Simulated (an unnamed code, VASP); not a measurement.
**One calculation of As2Pt, two programs**

The input INCAR:

```
PREC = Accurate
ENCUT = 500
EDIFF = 1E-6
ISMEAR = 0
SIGMA = 0.01
LREAL = False
LASPH = True
NELM = 120
ALGO = Normal
ISIF = 2
LWAVE = False
LCHARG = True
GGA = PE
LELF = True
LVHAR = True
NBANDS = 52
GGA_COMPAT = False
```

Contents of KPOINTS:

```
Automatic mesh
0
Gamma
  4 4 4
```

Contents of POSCAR:

```
As2Pt
1.0
    5.9963734677      0.0000000000      0.0000000000
    0.0000000000      5.9963734677      0.0000000000
    0.0000000000      0.0000000000      5.9963734677
As Pt
8 4
Direct
    0.3835127539      0.3835127539      0.3835127539
    0.1164872461      0.6164872461      0.8835127539
    0.8835127539      0.1164872461      0.6164872461
    0.6164872461      0.8835127539      0.1164872461
    0.6164872461      0.6164872461      0.6164872461
    0.8835127539      0.3835127539      0.1164872461
    0.1164872461      0.8835127539      0.3835127539
    0.3835127539      0.1164872461      0.8835127539
    0.0000000000      0.0000000000      0.0000000000
    0.5000000000      0.0000000000      0.5000000000
    0.5000000000      0.5000000000      0.0000000000
    0.0000000000      0.5000000000      0.5000000000
```

Input for the unnamed code:

```yaml
crystal:
  lattice:
    - [5.9963734677, 0.0, 0.0]
    - [0.0, 5.9963734677, 0.0]
    - [0.0, 0.0, 5.9963734677]
  atoms:
    - { symbol: As, position: [0.3835127539, 0.3835127539, 0.3835127539] }
    - { symbol: As, position: [0.1164872461, 0.6164872461, 0.8835127539] }
    - { symbol: As, position: [0.8835127539, 0.1164872461, 0.6164872461] }
    - { symbol: As, position: [0.6164872461, 0.8835127539, 0.1164872461] }
    - { symbol: As, position: [0.6164872461, 0.6164872461, 0.6164872461] }
    - { symbol: As, position: [0.8835127539, 0.3835127539, 0.1164872461] }
    - { symbol: As, position: [0.1164872461, 0.8835127539, 0.3835127539] }
    - { symbol: As, position: [0.3835127539, 0.1164872461, 0.8835127539] }
    - { symbol: Pt, position: [0.0, 0.0, 0.0] }
    - { symbol: Pt, position: [0.5, 0.0, 0.5] }
    - { symbol: Pt, position: [0.5, 0.5, 0.0] }
    - { symbol: Pt, position: [0.0, 0.5, 0.5] }
kpoints:
  mp_grid: { grid: [4, 4, 4] }
hamiltonian:
  xc: pbe
scf:
  occupations: { method: fixed }
  n_extra_bands: 7
output:
  forces: true
  stress: true
  eigenvalues: true
```

Alike in both runs: task single point; functional PBE; k mesh 4 × 4 × 4; no spin polarisation.

```csv
,VASP,unnamed code
version,VASP 6.6.1,unnamed code
potentials or method,"VASP PAW PBE potentials, release 64 (As, Pt)","plane waves, PAW"
plane-wave cutoff (eV),500,420
occupations,"gaussian, width 0.01 eV",fixed
valence electrons in the cell,80,192
```

```csv
,VASP,unnamed code,unnamed code less VASP
gap on the k mesh at the Fermi level (eV),0.46,0.47,+0.008
pressure (GPa),4.6,4.5,-0.06
rms of the force components (eV/Å),0.038,0.020,-0.0181
```

Atom by atom the forces differ by 0.018 eV/Å (rms over components). VASP's potentials hold 80 valence electrons a cell and the unnamed code's 192, so a difference there can come from the potentials and not from the codes.

Neither program's run includes spin-orbit coupling.

How long it took:

- unnamed code: 6.4 s of wall time on 2 threads of an Arm Neoverse V2, started by `dft run input.yaml --threads 2 --pin off --max-ram 3686MiB --backend cpu --events-out ev --progress --plain --runs-dir out`.

Each run was timed once on a host shared with other jobs, which can slow it. A time includes anything else that the run computed. The unnamed code was a development build.
